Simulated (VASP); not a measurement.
# MgSe (P6_3mc) in VASP: further runs, part 2 of 2

VASP 6.6.1. Earlier steps stand in the parts before.

## 3. Electric field gradients, PBE (equal xx and yy strain of -1 %)

File INCAR:

```
SYSTEM = MgSe
PREC = Accurate ; ENCUT = 520
EDIFF = 1E-8 ; ISMEAR = -1
SIGMA = 0.01 ; LREAL = .FALSE.
LASPH = .TRUE. ; NELM = 120
ALGO = Normal ; ISIF = 2
LWAVE = .FALSE. ; LCHARG = .FALSE.
GGA = PE ; LEFG = .TRUE.
NBANDS = 16 ; GGA_COMPAT = .FALSE.
```

File KPOINTS:

```
regular mesh
0
G
  7 7 4
  0 0 0
```

File POSCAR:

```
MgSe
1.0
    4.1792525412      0.0000000000      0.0000000000
   -2.0896262706      3.6193388695      0.0000000000
    0.0000000000      0.0000000000      6.8167178300
Mg Se
2 2
Direct
    0.6666666667      0.3333333333      0.4983122400
    0.3333333333      0.6666666667      0.9983122400
    0.6666666667      0.3333333333      0.8766877600
    0.3333333333      0.6666666667      0.3766877600
```

Potentials or basis: VASP PAW PBE potentials, release 64 (Mg, Se).

The run is started by

```
$ cat potpaw_PBE.64/Mg/POTCAR potpaw_PBE.64/Se/POTCAR > POTCAR
$ mpirun -np 1 vasp_std > vasp.out
```

OUTCAR:

```text
SYSTEM = MgSe
   PREC = Accurate
   ENCUT = 520
   EDIFF = 1E-8
   ISMEAR = -1
   LREAL = .FALSE.
   LASPH = .TRUE.
   NELM = 120
   ISIF = 2
   GGA = PE

 ion  position               nearest neighbor table
   1  0.667  0.333  0.498-   4 2.55   4 2.55   4 2.55   3 2.58
   2  0.333  0.667  0.998-   3 2.55   3 2.55   3 2.55   4 2.58
   3  0.667  0.333  0.877-   2 2.55   2 2.55   2 2.55   1 2.58
   4  0.333  0.667  0.377-   1 2.55   1 2.55   1 2.55   2 2.58

  LATTYP: Found a hexagonal cell.
 ALAT       =     4.1792525412
 C/A-ratio  =     1.6310854065

  Lattice vectors:

 A1 = (   4.1792525412,   0.0000000000,   0.0000000000)
 A2 = (  -2.0896262706,   3.6193388695,   0.0000000000)
 A3 = (   0.0000000000,   0.0000000000,   6.8167178300)

Analysis of symmetry for initial positions (statically):
=====================================================================
 Subroutine PRICEL returns:
 Original cell was already a primitive cell.

 Routine SETGRP: Setting up the symmetry group for a
 hexagonal supercell.

 Subroutine GETGRP returns: Found 12 space group operations
 (whereof  6 operations were pure point group operations)
 out of a pool of 24 trial point group operations.

The static configuration has the point symmetry C_3v.
 The point group associated with its full space group is C_6v.

Analysis of symmetry for dynamics (positions and initial velocities):
=====================================================================
 Subroutine PRICEL returns:
 Original cell was already a primitive cell.

 Routine SETGRP: Setting up the symmetry group for a
 hexagonal supercell.

 Subroutine GETGRP returns: Found 12 space group operations
 (whereof  6 operations were pure point group operations)
 out of a pool of 24 trial point group operations.

The dynamic configuration has the point symmetry C_3v.
 The point group associated with its full space group is C_6v.

 Subroutine INISYM returns: Found 12 space group operations
 (whereof  6 operations are pure point group operations),
 and found     1 'primitive' translations

----------------------------------------------------------------------------------------

                                     Primitive cell

  volume of cell :     103.1106

  direct lattice vectors                    reciprocal lattice vectors
     4.179252541  0.000000000  0.000000000     0.239277237  0.138146777  0.000000000
    -2.089626271  3.619338869  0.000000000     0.000000000  0.276293554  0.000000000
     0.000000000  0.000000000  6.816717830     0.000000000  0.000000000  0.146698165

  length of vectors
     4.179252541  4.179252541  6.816717830     0.276293554  0.276293554  0.146698165

  position of ions in fractional coordinates (direct lattice)
     0.666666667  0.333333333  0.498312240
     0.333333333  0.666666667  0.998312240
     0.666666667  0.333333333  0.876687760
     0.333333333  0.666666667  0.376687760

  ion indices of the primitive-cell ions
   primitive index   ion index
                 1           1
[... 89 lines left out ...]
   ISMEAR =    -1;   SIGMA  =   0.01  broadening in eV -4-tet -1-fermi 0-gaus
   EFERMI_NEDOS =   21; number of points for ismear=-14 and -15
   IALGO  =     38    algorithm
   IMIX   =      4    mixing-type and parameters
     AMIX     =   0.40;   BMIX     =  1.00
     AMIX_MAG =   1.60;   BMIX_MAG =  1.00
  volume/ion in A,a.u.               =      25.78       173.96
  Fermi-wavevector in a.u.,A,eV,Ry     =   0.879725  1.662440 10.529775  0.773917
  Thomas-Fermi vector in A             =   1.999988
   LORBIT       =      0    0 simple, 1 ext, 2 COOP (PROOUT), +10 PAW based schemes
   GGA     = PE    functional components
   LHFCALC =     F    Hartree Fock is set to
   AEXX    =    0.0000 exact exchange contribution
   IVDW    =     0    specifies the selected vdW correction
   LEPSILON=     F    determine dielectric tensor
   LRPA    =     F    only Hartree local field effects (RPA)
 non-spin polarized calculation
  energy-cutoff  :      520.00
  volume of cell :      103.11
 maximum number of plane-waves:      2808
 NGX is ok and might be reduce to    32
   NGX = 15   NGY = 15   NGZ = 25

 number of electron      16.0000001 magnetization

 Free energy of the ion-electron system (eV)
  ---------------------------------------------------
  ext. energy  EPLUGINS =         0.00000000
  ---------------------------------------------------
  free energy    TOTEN  =       -15.02931591 eV

  energy without entropy =      -15.02931591  energy(sigma->0) =      -15.02931591

 E-fermi :   1.0252     XC(G=0):  -8.2485

 val. band max:        0.8267712712   @ k =   0.0000   0.0000   0.0000
 cond. band min:       3.5904419181   @ k =   0.0000   0.0000   0.0000
 fundamental gap:      2.7636706469
 Fermi energy:         1.0251552483

 k-point     1 :       0.0000    0.0000    0.0000
  band No.  band energies     occupation
      1     -10.8869      2.00000
      2     -10.2956      2.00000
      3      -2.4798      2.00000
      4       0.3633      2.00000
      5       0.3633      2.00000
      6       0.7943      2.00000
[... 433 lines left out ...]
      3      -2.0832      2.00000
      4      -2.0832      2.00000
      5      -1.0164      2.00000
      6      -1.0164      2.00000
[... 8 lines left out ...]
     15       9.3225      0.00000
     16       9.3225      0.00000

------------------------ aborting loop because EDIFF is reached ----------------------------------------

  FORCE on cell =-STRESS in cart. coord.  units (eV):
  Direction    XX          YY          ZZ          XY          YZ          ZX
  --------------------------------------------------------------------------------------
  -------------------------------------------------------------------------------------
  Total        1.5719052      1.5719052      0.9629223      0.0000000      0.0000000     -0.0000000
  in kB       24.4249535     24.4249535     14.9623105      0.0000000      0.0000000     -0.0000000
  external PRESSURE =      21.2707391 kB  Pullay stress =       0.0000000 kB

 VOLUME and BASIS-vectors are now :
 -----------------------------------------------------------------------------
  energy-cutoff  :      520.00
  volume of cell :      103.11
      direct lattice vectors                 reciprocal lattice vectors
     4.179252541  0.000000000  0.000000000     0.239277237  0.138146777  0.000000000
    -2.089626271  3.619338869  0.000000000     0.000000000  0.276293554  0.000000000
     0.000000000  0.000000000  6.816717830     0.000000000  0.000000000  0.146698165

 POSITION                                       TOTAL-FORCE (eV/Angst)
 -----------------------------------------------------------------------------------
      2.08963      1.20645      3.39685        -0.000000     -0.000000      0.062259
     -0.00000      2.41289      6.80521        -0.000000      0.000000      0.062259
      2.08963      1.20645      5.97613         0.000000      0.000000     -0.062259
     -0.00000      2.41289      2.56777        -0.000000      0.000000     -0.062259
 -----------------------------------------------------------------------------------
    total drift:                               -0.000000     -0.000000      0.000169

  FREE ENERGIE OF THE ION-ELECTRON SYSTEM (eV)
  ---------------------------------------------------
  free  energy   TOTEN  =       -15.0293159075 eV

  energy  without entropy=      -15.0293159075  energy(sigma->0) =      -15.02931591

 Electric field gradients (V/A^2)
---------------------------------------------------------------------
 ion       V_xx      V_yy      V_zz      V_xy      V_xz      V_yz
---------------------------------------------------------------------
   1      -0.962    -0.962     1.925     0.000    -0.000     0.000
   2      -0.962    -0.962     1.925     0.000     0.000    -0.000
   3      -2.066    -2.066     4.131     0.000    -0.000     0.000
   4      -2.066    -2.066     4.131     0.000     0.000    -0.000
---------------------------------------------------------------------

 Electric field gradients after diagonalization (V/A^2)
 (convention: |V_zz| > |V_xx| > |V_yy|)
----------------------------------------------------------------------
 ion       V_xx      V_yy      V_zz     asymmetry (V_yy - V_xx)/ V_zz
----------------------------------------------------------------------
   1      -0.962    -0.962     1.925       0.000
   2      -0.962    -0.962     1.925       0.000
   3      -2.066    -2.066     4.131       0.000
   4      -2.066    -2.066     4.131       0.000
----------------------------------------------------------------------

           NMR quadrupolar parameters

 Cq : quadrupolar parameter    Cq=e*Q*V_zz/h
 eta: asymmetry parameters     (V_yy - V_xx)/ V_zz
 Q  : nuclear electric quadrupole moment in mb (millibarn)
----------------------------------------------------------------------
 ion       Cq(MHz)       eta       Q (mb)
----------------------------------------------------------------------
   1       0.005       0.000       1.000
   2       0.005       0.000       1.000
   3       0.010       0.000       1.000
   4       0.010       0.000       1.000
----------------------------------------------------------------------
```

OSZICAR:

```text
N       E                     dE             d eps       ncg     rms          rms(c)
DAV:   1     0.627671979191E+02    0.62767E+02   -0.57909E+03   768   0.800E+02
DAV:   2    -0.982908440905E+01   -0.72596E+02   -0.66420E+02  1080   0.129E+02
DAV:   3    -0.156569281179E+02   -0.58278E+01   -0.58086E+01  1032   0.406E+01
DAV:   4    -0.157147183377E+02   -0.57790E-01   -0.57786E-01   904   0.487E+00
DAV:   5    -0.157152508515E+02   -0.53251E-03   -0.53251E-03  1024   0.484E-01    0.426E+00
DAV:   6    -0.150855519061E+02    0.62970E+00   -0.81141E-01   872   0.396E+00    0.264E+00
DAV:   7    -0.150178187558E+02    0.67733E-01   -0.36550E-01   960   0.266E+00    0.140E+00
DAV:   8    -0.150293906576E+02   -0.11572E-01   -0.18270E-02   824   0.809E-01    0.432E-01
DAV:   9    -0.150289635602E+02    0.42710E-03   -0.48512E-04   992   0.134E-01    0.230E-01
DAV:  10    -0.150293156204E+02   -0.35206E-03   -0.13563E-03   808   0.161E-01    0.581E-02
DAV:  11    -0.150293111211E+02    0.44993E-05   -0.12117E-04   944   0.538E-02    0.349E-02
DAV:  12    -0.150293158249E+02   -0.47038E-05   -0.26585E-05   904   0.241E-02    0.679E-03
DAV:  13    -0.150293160464E+02   -0.22149E-06   -0.79208E-07   984   0.445E-03    0.516E-03
DAV:  14    -0.150293159162E+02    0.13015E-06   -0.19464E-07   904   0.216E-03    0.181E-03
DAV:  15    -0.150293158976E+02    0.18586E-07   -0.13163E-07   992   0.160E-03    0.324E-04
DAV:  16    -0.150293159087E+02   -0.11039E-07   -0.30416E-09   584   0.289E-04    0.621E-05
DAV:  17    -0.150293159075E+02    0.11347E-08   -0.21218E-10   528   0.103E-04
   1 F= -.15029316E+02 E0= -.15029316E+02  d E =-.563053E-11
```

Run time: 23 s. Hardware: 1 thread of Intel Xeon 6975P-C (Granite Rapids), shared host; peak memory 0.24 GiB.

What came out:

- Free energy: -15.0293 eV
- Pressure: 2.1 GPa
- Largest force: 0.062 eV/Å
- Band gap on the k mesh: 2.76 eV, direct

Forces on the atoms (eV/Å):
```
Mg   0.000  0.000  0.062
Mg   0.000  0.000  0.062
Se   0.000  0.000 -0.062
Se   0.000  0.000 -0.062
```

Levels at points of the mesh, in eV from the valence-band top:
```csv
k point,band 5,band 6,band 7,band 8,band 9,band 10,band 11,band 12
"(0.00, 0.00, 0.00)",-0.46,-0.03,-0.03,0.00,2.76,4.05,6.90,6.90
"(0.00, 0.00, 0.50)",-0.26,-0.26,-0.26,-0.26,4.30,4.30,7.04,7.04
```

Electric field gradients, principal values (V/Å²):
```
atom   least  middle  greatest (by size)
1 Mg  -0.962  -0.962               1.925
2 Mg  -0.962  -0.962               1.925
3 Se  -2.066  -2.066               4.131
4 Se  -2.066  -2.066               4.131
```

Caveat: the cell differs from its parent crystal (equal xx and yy strain of -1 %); without QUAD_EFG the Cq values of the log hold for a quadrupole moment of 1 mb, not for the nuclei.
